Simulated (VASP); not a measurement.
Write the native input for VASP 6.6.1 that does the following.

```
Task                   : single point
Functional             : PBE
Potentials or basis    : VASP PAW PBE potentials, release 64 (Al, Ga_d, P)
Cutoff                 : 520 eV
k mesh                 : 6 × 6 × 6
Occupations            : gaussian, width 0.1 eV
Spin                   : no spin polarisation
Dipole correction      : no
Further INCAR settings : ALGO = Normal; EDIFF = 1e-06; NBANDS = 46
```

The structure of Al2Ga3P5 lies in POSCAR:

```
Al2Ga3P5
1.0
   -1.8770401500      1.8770401500     13.2726782100
    1.8770401500     -1.8770401500     13.2726782100
    1.8770401500      1.8770401500    -13.2726782100
Al Ga P
2 3 5
Direct
    0.7000000000      0.7000000000      0.0000000000
    0.3000000000      0.3000000000      0.0000000000
    0.9000000000      0.9000000000      0.0000000000
    0.5000000000      0.5000000000      0.0000000000
    0.1000000000      0.1000000000      0.0000000000
    0.2500000000      0.7500000000      0.5000000000
    0.8500000000      0.3500000000      0.5000000000
    0.4500000000      0.9500000000      0.5000000000
    0.0500000000      0.5500000000      0.5000000000
    0.6500000000      0.1500000000      0.5000000000
```

These files were run (other wordings do the same):

INCAR

```
  ALGO = Normal
  EDIFF = 1E-6
  ENCUT = 520
  GGA = PE
  ISIF = 2
  ISMEAR = 0
  LASPH = True
  LCHARG = True
  LELF = True
  LREAL = False
  LVHAR = True
  LWAVE = False
  NBANDS = 46
  NELM = 60
  PREC = Accurate
  SIGMA = 0.1
```

KPOINTS

```
k-points
0
Gamma
  6 6 6
```

Potentials or basis: VASP PAW PBE potentials, release 64 (Al, Ga_d, P).

Launch:

```console
$ cat potpaw_PBE.64/Al/POTCAR potpaw_PBE.64/Ga_d/POTCAR potpaw_PBE.64/P/POTCAR > POTCAR
$ mpirun -np 1 vasp_std > vasp.out
```

Results of the run:

```yaml
Pressure: 10.9 GPa
Largest_force: 0.039 eV/Å
Band_gap_on_the_k_mesh: 1.37 eV
```

Caveat: the cell stands under pressure.

Wall time 39 min on 1 thread of Intel(R) Xeon(R) 6975P-C (Granite Rapids), with other jobs on the host, peak memory 2 GiB.
